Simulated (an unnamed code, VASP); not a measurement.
HfO2 in VASP and in the unnamed code

Contents of POSCAR:

```
HfO2
1.0
    4.5479114177      0.0000000000      0.0000000000
    0.0000000000      4.5479114177      0.0000000000
    0.0000000000      0.0000000000      3.3696207921
Hf O
2 4
Direct
    0.0000000000      0.0000000000      0.0000000000
    0.5000000000      0.5000000000      0.5000000000
    0.1904132146      0.8095867854      0.5000000000
    0.3095867854      0.3095867854      0.0000000000
    0.6904132146      0.6904132146      0.0000000000
    0.8095867854      0.1904132146      0.5000000000
```

The input INCAR.step1:

```
PREC = Accurate
ENCUT = 520
ISMEAR = 0
SIGMA = 0.02
LREAL = F
LASPH = T
NELM = 80
NBANDS = 31
GGA = PE
ALGO = Normal
EDIFF = 1E-4
LWAVE = T
LCHARG = F
```

INCAR.step2

```
PREC = Accurate
ENCUT = 520
EDIFF = 1E-7
ISMEAR = 0
SIGMA = 0.02
LREAL = F
LASPH = T
NELM = 80
ALGO = Normal
ISIF = 2
LWAVE = F
LCHARG = F
METAGGA = R2SCAN
LMIXTAU = T
NBANDS = 31
ISTART = 1
```

The input KPOINTS:

```
Automatic mesh
0
Gamma
  6 6 8
```

Input for the unnamed code:

```yaml
crystal:
  lattice:
    - [4.5479114177, 0.0, 0.0]
    - [0.0, 4.5479114177, 0.0]
    - [0.0, 0.0, 3.3696207921]
  atoms:
    - { symbol: Hf, position: [0.0, 0.0, 0.0] }
    - { symbol: Hf, position: [0.5, 0.5, 0.5] }
    - { symbol: O, position: [0.1904132146, 0.8095867854, 0.5] }
    - { symbol: O, position: [0.3095867854, 0.3095867854, 0.0] }
    - { symbol: O, position: [0.6904132146, 0.6904132146, 0.0] }
    - { symbol: O, position: [0.8095867854, 0.1904132146, 0.5] }
basis:
  ecutwfc: 500
kpoints:
  mp_grid: { grid: [6, 6, 8] }
  band_path: { path: [VBM, CBM], npoints: 2 }
hamiltonian:
  xc: r2scan
scf:
  occupations: { method: gaussian, width: 0.02 }
output:
  forces: true
  stress: true
  eigenvalues: true
checkpoint:
  read: start.run
  write: ck
  compress: false
  write_wavefunctions: false
  write_every: 100000
```

Alike in both runs: task single point; functional r2SCAN; k mesh 6 × 6 × 8; occupations gaussian, width 0.02 eV; no spin polarisation.

|  | VASP | unnamed code |
| --- | --- | --- |
| version | VASP 6.6.1 | unnamed code |
| potentials or method | VASP PAW PBE potentials, release 64 (Hf_pv, O) | scalar-relativistic, plane waves, PAW |
| plane-wave cutoff (eV) | 520 | 500 |
| valence electrons in the cell | 44 | 76 |

The unnamed code gave:

- gap on the k mesh at the Fermi level (eV): 4.48
- least direct gap on the mesh (eV): 4.48
- pressure (GPa): 17.5
- traceless stress, the component that is largest in VASP (GPa): -17.47

Which values does VASP return?

gap on the k mesh at the Fermi level (eV): 4.52; least direct gap on the mesh (eV): 4.52; pressure (GPa): 13.9; traceless stress, the component that is largest in VASP (GPa): -18.28.

VASP's potentials were made for PBE, not for r2SCAN. VASP's potentials hold 44 valence electrons a cell and the unnamed code's 76, so a difference there can come from the potentials and not from the codes.

Neither program's run includes spin-orbit coupling.

Time and hardware:

|  | VASP | unnamed code |
| --- | --- | --- |
| wall time | not given | 53 s |
| run on | 1 core | 1 thread |
| processor | Intel Xeon Platinum 8375C (Ice Lake) | Intel Xeon at 2.5 GHz (Skylake/Cascade Lake) |
| launch command | `mpirun -np 1 vasp_std > vasp.out` | `dft run input.yaml --threads 1 --pin off --max-ram 2560MiB --backend cpu --events-out ev --progress --plain --runs-dir out` |

Each run was timed once on a shared host, so it is rough. A time includes anything else that the run computed. The unnamed code was a development build. These times show the scale of the cost.
